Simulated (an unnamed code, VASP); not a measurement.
## Sc in VASP and in the unnamed code

INCAR

```
ALGO = Normal
EDIFF = 1E-7
EDIFFG = -0.01
ENCUT = 500
GGA = PS
GGA_COMPAT = F
IBRION = 2
ISIF = 3
ISMEAR = -1
LASPH = T
LCHARG = F
LREAL = F
LWAVE = F
NELM = 120
NELMIN = 4
NSW = 80
PREC = Accurate
SIGMA = 0.1
```

The input KPOINTS:

```
k-points
0
Gamma
  10 10 10
```

Contents of POSCAR:

```
Sc
1.0
    3.0000848774      0.0000000000      0.0000000000
    0.0000000000      3.0000848774      0.0000000000
    0.0000000000      0.0000000000      3.0000848774
Sc
1
Direct
    0.0000000000      0.0000000000      0.0000000000
```

Input for the unnamed code:

```yaml
crystal:
  lattice:
    - [3.0000848774, 0.0, 0.0]
    - [0.0, 3.0000848774, 0.0]
    - [0.0, 0.0, 3.0000848774]
  atoms:
    - { symbol: Sc, position: [0.0, 0.0, 0.0] }
hamiltonian:
  xc: pbesol
  pseudopotentials:
    kind: paw
    paw:
      Sc: "pseudopotentials/Sc.paw"
basis:
  ecutwfc: 420
  fft_grid_basis: typed
kpoints:
  mp_grid: { grid: [10, 10, 10], shift: [0, 0, 0] }
magnetization:
  spin_polarized: false
scf:
  occupations: { method: fermi_dirac, width: 0.1 }
relax:
  max_steps: 60
  f_tol: 0.01
  cell: {}
```

Alike in both runs: task relaxation of cell and atoms; functional PBEsol; k mesh 10 × 10 × 10; occupations fermi-dirac, width 0.1 eV; no spin polarisation.

|  | VASP | unnamed code |
| --- | --- | --- |
| version | VASP 6.6.1 | unnamed code |
| potentials or method | VASP PAW PBE potentials, release 64 (Sc_sv) | plane waves (420 eV) with PAW, scalar-relativistic |
| plane-wave cutoff (eV) | 500 | 420 |
| valence electrons in the cell | 11 | 11 |

```tsv
	VASP	unnamed code	unnamed code less VASP
relaxed volume (Å³/atom)	24.94	24.85	-0.084
relaxed length of the cell vector where the two differ most in proportion (Å)	2.922	2.918	-0.0033
```

VASP's potentials were made for PBE, not for PBEsol, and the unnamed code warns of the same on its side.

Cost of the runs:

- unnamed code: 1.7 s of wall time on 2 threads of an Arm Neoverse V2.

Each time is that of a single run on a host shared with other jobs, which can slow it. The unnamed code's time covers its whole relaxation, of 4 steps. The unnamed code was a development build.
